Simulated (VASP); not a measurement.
Write the native input for VASP 6.6.1 that does the following.

```yaml
Task: single point
Functional: PBE
Potentials_or_basis: VASP PAW PBE potentials, release 64 (In_d, Ru_pv)
Cutoff: 520 eV
k_mesh: 6 × 6 × 6
Occupations: gaussian, width 0.1 eV
Spin: no spin polarisation
Dipole_correction: no
Further_INCAR_settings: ALGO = Fast; EDIFF = 1e-07; NBANDS = 65
```

The structure of InRu3 lies in POSCAR:

```
InRu3
1.0
    3.7312141750      2.1542175084      2.6376552154
   -3.7312141750      2.1542175084      2.6376552154
    0.0000000000     -4.3084350167      2.6376552154
In Ru
2 6
Direct
    0.0000000000      0.0000000000      0.0000000000
    0.5000000000      0.5000000000      0.5000000000
    0.5447252762      0.9552747238      0.2500000000
    0.2500000000      0.5447252762      0.9552747238
    0.9552747238      0.2500000000      0.5447252762
    0.4552747238      0.0447252762      0.7500000000
    0.7500000000      0.4552747238      0.0447252762
    0.0447252762      0.7500000000      0.4552747238
```

The cell was generated, and may not be a known phase.

One way to write it, as run:

INCAR

```
SYSTEM = InRu3
PREC = Accurate
ENCUT = 520
EDIFF = 1E-7
ISMEAR = 0
SIGMA = 0.1
LREAL = .FALSE.
LASPH = .TRUE.
NELM = 80
ALGO = Fast
ISIF = 2
LWAVE = .FALSE.
LCHARG = .FALSE.
GGA = PE
NBANDS = 65
```

KPOINTS

```
regular mesh
0
G
  6 6 6
  0 0 0
```

Potentials or basis: VASP PAW PBE potentials, release 64 (In_d, Ru_pv).

Command:

```sh
$ cat potpaw_PBE.64/In_d/POTCAR potpaw_PBE.64/Ru_pv/POTCAR > POTCAR
$ mpirun -np 1 vasp_std > vasp.out
```

Results of the run:

- Pressure: 0.0 GPa
- Band gap on the k mesh: zero (bands 55 and 56 overlap by 0.23 eV)

Caveat: spin-orbit coupling is left out, which moves the levels of the heavy elements.

Wall time 5 min on 1 thread of Oxide Virtual Turin-like Processor, with other jobs on the host, peak memory 0.33 GiB.
